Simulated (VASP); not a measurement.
Runs of VASP 6.6.1 on CdS. The structure is that of space group P6_3mc (No. 186), or close to it. The cells are those of the table. 

```csv
cell,gap on the mesh (eV),pressure (GPa),largest force (eV/Å)
"a = 4.135, b = 4.135, c = 7.086 Å, angles 90.0, 90.0, 120.0°, 4 atoms",1.50,-0.9,0.41
"a = 4.342, b = 4.342, c = 6.412 Å, angles 90.0, 90.0, 120.0°, 4 atoms",1.50,(b),0.50
"a = 4.238, b = 4.238, c = 6.412 Å, angles 90.0, 90.0, 120.0°, 4 atoms",1.64,1.6,0.38
"a = 4.135, b = 4.135, c = 6.918 Å, angles 90.0, 90.0, 120.0°, 4 atoms",(a),0.2,0.37
```

Alike in all rows: task single point; level r2SCAN; potentials or basis VASP PAW PBE potentials, release 64 (Cd, S); no spin polarisation; k mesh 12 × 12 × 4; cutoff (eV) 520; smearing gaussian 0.05 eV.

Task: Estimate the missing entries.

Result: (a) 1.59; (b) -1.0.

Caveats: the PAW data sets were made with another functional, which shifts forces and pressure a little; the stress differs along the axes, from -5 to 1 GPa (at least some runs); the stress differs along the axes, from -4 to 4 GPa (at least some runs); the stress differs along the axes, from -0 to 6 GPa (at least some runs).

A k mesh can miss the band edges, and the runs leave out spin-orbit coupling on Cd.

Time and hardware: 4 timed runs behind this (r2SCAN single point; inputs of 4 atoms) needed 3.9 to 4.8 min of wall time each, on one MPI rank of Intel Xeon Platinum 8559C (Emerald Rapids). Launch command: `mpirun -np 1 vasp_std > vasp.out`. The hosts were shared, so the times are rough.
